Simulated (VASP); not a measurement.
# Ta (Fm-3m) in VASP: single point with PBE

Aim: the single point of Ta with PBE.

Everything below comes from runs of VASP 6.6.1. Logs are shortened: lines on timing, memory, paths and dates and some standing lists are left out, and cuts for length are marked.

## 1. The cell of the first run

The structure is cubic, space group Fm-3m (No. 225). Conventional cell: a = 4.233 Å, b = 4.233 Å, c = 4.233 Å, α = 90.00°, β = 90.00°, γ = 90.00°. Ta (site symmetry m-3m) has 12 Ta at 2.99 Å within 3.9 Å.

This isn't the form of Ta at room conditions, which is bcc.

## 2. Single point, PBE

File INCAR:

```
PREC = Accurate
ENCUT = 500
EDIFF = 1E-6
ISMEAR = 0
SIGMA = 0.1
LREAL = F
LASPH = T
NELM = 120
ALGO = Normal
ISIF = 2
LWAVE = F
LCHARG = F
GGA = PE
NBANDS = 12
GGA_COMPAT = F
```

File KPOINTS:

```
Automatic mesh
0
Gamma
  8 8 8
```

File POSCAR:

```
Ta
1.0
    0.0000000000      2.1167295867      2.1167295867
    2.1167295867      0.0000000000      2.1167295867
    2.1167295867      2.1167295867      0.0000000000
Ta
1
Direct
    0.0000000000      0.0000000000      0.0000000000
```

Potentials or basis: VASP PAW PBE potentials, release 64 (Ta_pv).

Launch:

```console
$ cat potpaw_PBE.64/Ta_pv/POTCAR > POTCAR
$ mpirun -np 1 vasp_std > vasp.out
```

OUTCAR:

```text
PREC = Accurate
   ENCUT = 500
   EDIFF = 1E-6
   ISMEAR = 0
   LREAL = F
   LASPH = T
   NELM = 120
   ISIF = 2
   GGA = PE

 ion  position               nearest neighbor table
   1  0.000  0.000  0.000-

  LATTYP: Found a face centered cubic cell.
 ALAT       =     4.2334591734

  Lattice vectors:

 A1 = (   0.0000000000,   2.1167295867,   2.1167295867)
 A2 = (   2.1167295867,   0.0000000000,   2.1167295867)
 A3 = (   2.1167295867,   2.1167295867,   0.0000000000)

Analysis of symmetry for initial positions (statically):
=====================================================================
 Subroutine PRICEL returns:
 Original cell was already a primitive cell.

 Routine SETGRP: Setting up the symmetry group for a
 face centered cubic supercell.

 Subroutine GETGRP returns: Found 48 space group operations
 (whereof 48 operations were pure point group operations)
 out of a pool of 48 trial point group operations.

The static configuration has the point symmetry O_h .

Analysis of symmetry for dynamics (positions and initial velocities):
=====================================================================
 Subroutine PRICEL returns:
 Original cell was already a primitive cell.

 Routine SETGRP: Setting up the symmetry group for a
 face centered cubic supercell.

 Subroutine GETGRP returns: Found 48 space group operations
 (whereof 48 operations were pure point group operations)
 out of a pool of 48 trial point group operations.

The dynamic configuration has the point symmetry O_h .

 Subroutine INISYM returns: Found 48 space group operations
 (whereof 48 operations are pure point group operations),
 and found     1 'primitive' translations

----------------------------------------------------------------------------------------

                                     Primitive cell

  volume of cell :      18.9682

  direct lattice vectors                    reciprocal lattice vectors
     0.000000000  2.116729587  2.116729587    -0.236213451  0.236213451  0.236213451
     2.116729587  0.000000000  2.116729587     0.236213451 -0.236213451  0.236213451
     2.116729587  2.116729587  0.000000000     0.236213451  0.236213451 -0.236213451

  length of vectors
     2.993507689  2.993507689  2.993507689     0.409133698  0.409133698  0.409133698

  position of ions in fractional coordinates (direct lattice)
     0.000000000  0.000000000  0.000000000

  ion indices of the primitive-cell ions
   primitive index   ion index
                 1           1

----------------------------------------------------------------------------------------

 KPOINTS: Automatic mesh

Automatic generation of k-mesh.
 Grid dimensions read from file:
 generate k-points for:    8    8    8

 Generating k-lattice:

  Cartesian coordinates                     Fractional coordinates (reciprocal lattice)
    -0.029526681  0.029526681  0.029526681     0.125000000  0.000000000  0.000000000
     0.029526681 -0.029526681  0.029526681     0.000000000  0.125000000  0.000000000
     0.029526681  0.029526681 -0.029526681     0.000000000  0.000000000  0.125000000

  Length of vectors
     0.051141712  0.051141712  0.051141712

  Shift w.r.t. Gamma in fractional coordinates (k-lattice)
     0.000000000  0.000000000  0.000000000

 Subroutine IBZKPT returns following result:
 ===========================================

 Found     29 irreducible k-points:

 Following reciprocal coordinates:
            Coordinates               Weight
  0.000000  0.000000  0.000000      1.000000
  0.125000  0.000000  0.000000      8.000000
  0.250000  0.000000  0.000000      8.000000
  0.375000  0.000000  0.000000      8.000000
  0.500000  0.000000  0.000000      4.000000
  0.125000  0.125000  0.000000      6.000000
[... 16 lines left out ...]
  0.500000  0.250000  0.125000     48.000000
 -0.375000  0.250000  0.125000     24.000000
 [... further k-points ...]
   k-points           NKPTS =     29   k-points in BZ     NKDIM =     29   number of bands    NBANDS=     12
   number of dos      NEDOS =    301   number of ions     NIONS =      1
   total plane-waves  NPLWV =  13824
   dimension x,y,z NGX =    24 NGY =   24 NGZ =   24
   dimension x,y,z NGXF=    48 NGYF=   48 NGZF=   48
   ions per type =               1
   NGX,Y,Z   is equivalent  to a cutoff of  13.33, 13.33, 13.33 a.u.
   NGXF,Y,Z  is equivalent  to a cutoff of  26.66, 26.66, 26.66 a.u.
 SYSTEM =  unknown system
   PREC   = accura    normal or accurate (medium, high low for compatibility)
   ISTART =      0    job   : 0-new  1-cont  2-samecut
   ICHARG =      2    charge: 1-file 2-atom 10-const
   ISPIN  =      1    spin polarized calculation?
   LNONCOLLINEAR =      F non collinear calculations
   LSORBIT =      F    spin-orbit coupling
   LASPH  =      T    aspherical Exc in radial PAW
   ENCUT  =  500.0 eV  36.75 Ry    6.06 a.u.   5.46  5.46  5.46*2*pi/ulx,y,z
   NELM   =    120;   NELMIN=  2; NELMDL= -5     # of ELM steps
   EDIFF  = 0.1E-05   stopping-criterion for ELM
   LREAL  =      F    real-space projection
   EDIFFG = 0.1E-04   stopping-criterion for IOM
   NSW    =      0    number of steps for IOM
   IBRION =     -1    ionic relax: 0-MD 1-quasi-New 2-CG
   NFREE  =      0    steps in history (QN), initial steepest desc. (CG)
   ISIF   =      2    stress and relaxation
   ISYM   =      2    0-nonsym 1-usesym 2-fastsym
   POTIM  = 0.5000    time-step for ionic-motion
   TEBEG  =    0.0;   TEEND  =   0.0 temperature during run
   PSTRESS=    0.0 pullay stress
   NELECT =      11.0000    total number of electrons
   NUPDOWN=      -1.0000    fix difference up-down
   EMIN   =  10.00;   EMAX   =-10.00  energy-range for DOS
   EFERMI =   0.00;   METHOD = LEGACY
   ISMEAR =     0;   SIGMA  =   0.10  broadening in eV -4-tet -1-fermi 0-gaus
   EFERMI_NEDOS =   21; number of points for ismear=-14 and -15
   IALGO  =     38    algorithm
   IMIX   =      4    mixing-type and parameters
     AMIX     =   0.40;   BMIX     =  1.00
     AMIX_MAG =   1.60;   BMIX_MAG =  1.00
  volume/ion in A,a.u.               =      18.97       128.00
  Fermi-wavevector in a.u.,A,eV,Ry     =   1.365202  2.579858 25.358230  1.863777
  Thomas-Fermi vector in A             =   2.491451
   LORBIT       =      0    0 simple, 1 ext, 2 COOP (PROOUT), +10 PAW based schemes
   GGA     = PE    functional components
   LHFCALC =     F    Hartree Fock is set to
   AEXX    =    0.0000 exact exchange contribution
   IVDW    =     0    specifies the selected vdW correction
   LEPSILON=     F    determine dielectric tensor
   LRPA    =     F    only Hartree local field effects (RPA)
 non-spin polarized calculation
 Gauss-broadening in eV      SIGMA  =   0.10
  energy-cutoff  :      500.00
  volume of cell :       18.97
 maximum number of plane-waves:       531
 NGX is ok and might be reduce to    24

 number of electron      11.0000001 magnetization

 Free energy of the ion-electron system (eV)
  ---------------------------------------------------
  ext. energy  EPLUGINS =         0.00000000
  ---------------------------------------------------
  free energy    TOTEN  =       -11.56456107 eV

  energy without entropy =      -11.55396981  energy(sigma->0) =      -11.55926544

 E-fermi :   5.4230     XC(G=0): -12.3623

 val. band max:        5.4113272185   @ k =   0.1250   0.0000   0.0000
 cond. band min:       5.4279606151   @ k =   0.3750   0.2500   0.1250
 fundamental gap:      0.0166333966
 Fermi energy:         5.4229525340

 k-point     1 :       0.0000    0.0000    0.0000
  band No.  band energies     occupation
      1     -28.2459      2.00000
      2     -28.2459      2.00000
      3     -28.2459      2.00000
      4      -2.6425      2.00000
      5       5.8840      0.00000
      6       5.8840      0.00000
      7       5.8840      0.00000
      8       8.8347      0.00000
      9       8.8347      0.00000
     10      17.8822      0.00000
     11      19.5053      0.00000
     12      22.6813      0.00000

 k-point     2 :       0.1250    0.0000    0.0000
  band No.  band energies     occupation
      1     -28.3981      2.00000
      2     -28.2654      2.00000
      3     -28.2654      2.00000
      4      -2.0415      2.00000
      5       5.4113      1.13059
      6       6.1417      0.00000
      7       6.1417      0.00000
      8       8.6138      0.00000
      9       8.6138      0.00000
     10      19.0294      0.00000
     11      19.5042      0.00000
     12      20.6199      0.00000

 k-point     3 :       0.2500    0.0000    0.0000
  band No.  band energies     occupation
      1     -28.7521      2.00000
      2     -28.3120      2.00000
      3     -28.3120      2.00000
      4      -0.5749      2.00000
      5       4.7547      2.00000
      6       6.2828      0.00000
      7       6.2828      0.00000
      8       8.8874      0.00000
      9       8.8874      0.00000
     10      17.8878      0.00000
     11      19.5064      0.00000
     12      21.5007      0.00000
[... 286 lines left out ...]
 k-point    23 :       0.5000    0.2500    0.1250
  band No.  band energies     occupation
      1     -29.0148      2.00000
      2     -28.6029      2.00000
      3     -28.4291      2.00000
      4       1.9918      2.00000
      5       3.9667      2.00000
      6       4.6608      2.00000
      7       7.2910      0.00000
      8       9.6334      0.00000
      9      12.2750      0.00000
     10      16.4919      0.00000
     11      19.5096      0.00000
     12      20.8762      0.00000

 k-point    24 :      -0.3750    0.2500    0.1250
  band No.  band energies     occupation
      1     -29.0911      2.00000
      2     -28.6371      2.00000
      3     -28.4595      2.00000
      4       2.3424      2.00000
      5       3.8081      2.00000
      6       5.2038      1.99806
      7       7.0020      0.00000
      8      10.5978      0.00000
      9      13.2577      0.00000
     10      14.2738      0.00000
     11      19.5084      0.00000
     12      20.4236      0.00000

 [... further k-points ...]
[... 5 lines left out ...]
  --------------------------------------------------------------------------------------
  -------------------------------------------------------------------------------------
  Total       -0.0018730     -0.0018730     -0.0018730      0.0000000      0.0000000      0.0000000
  in kB       -0.1582058     -0.1582058     -0.1582058      0.0000000      0.0000000      0.0000000
  external PRESSURE =      -0.1582058 kB  Pullay stress =       0.0000000 kB

 VOLUME and BASIS-vectors are now :
 -----------------------------------------------------------------------------
  energy-cutoff  :      500.00
  volume of cell :       18.97
      direct lattice vectors                 reciprocal lattice vectors
     0.000000000  2.116729587  2.116729587    -0.236213451  0.236213451  0.236213451
     2.116729587  0.000000000  2.116729587     0.236213451 -0.236213451  0.236213451
     2.116729587  2.116729587  0.000000000     0.236213451  0.236213451 -0.236213451

 POSITION                                       TOTAL-FORCE (eV/Angst)
 -----------------------------------------------------------------------------------
      0.00000      0.00000      0.00000        -0.000000     -0.000000     -0.000000
 -----------------------------------------------------------------------------------
    total drift:                               -0.000000      0.000000      0.000000

  FREE ENERGIE OF THE ION-ELECTRON SYSTEM (eV)
  ---------------------------------------------------
  free  energy   TOTEN  =       -11.5645610673 eV

  energy  without entropy=      -11.5539698082  energy(sigma->0) =      -11.55926544
```

It took 4.8 s on 1 thread of Intel Xeon 8481C, shared host; peak memory 0.14 GiB.

What came out:

```
Free energy            : -11.5646 eV
Pressure               : 0.0 GPa
Band gap on the k mesh : zero (an odd number of electrons rules out a gap without spin polarisation)
```

Levels at points of the mesh, in eV from the Fermi level:
| k point | band 2 | band 3 | band 4 | band 5 | band 6 | band 7 | band 8 | band 9 |
| --- | --- | --- | --- | --- | --- | --- | --- | --- |
| (0.00, 0.00, 0.00) | -33.67 | -33.67 | -8.07 | 0.46 | 0.46 | 0.46 | 3.41 | 3.41 |
| (0.50, 0.00, 0.00) | -33.80 | -33.80 | -4.56 | 0.24 | 0.24 | 0.66 | 5.71 | 5.71 |
| (0.50, 0.50, 0.00) | -34.02 | -34.02 | -4.32 | -3.28 | 2.85 | 5.69 | 6.38 | 6.38 |

Caveat: spin-orbit coupling is left out, which moves the levels of the heavy elements.
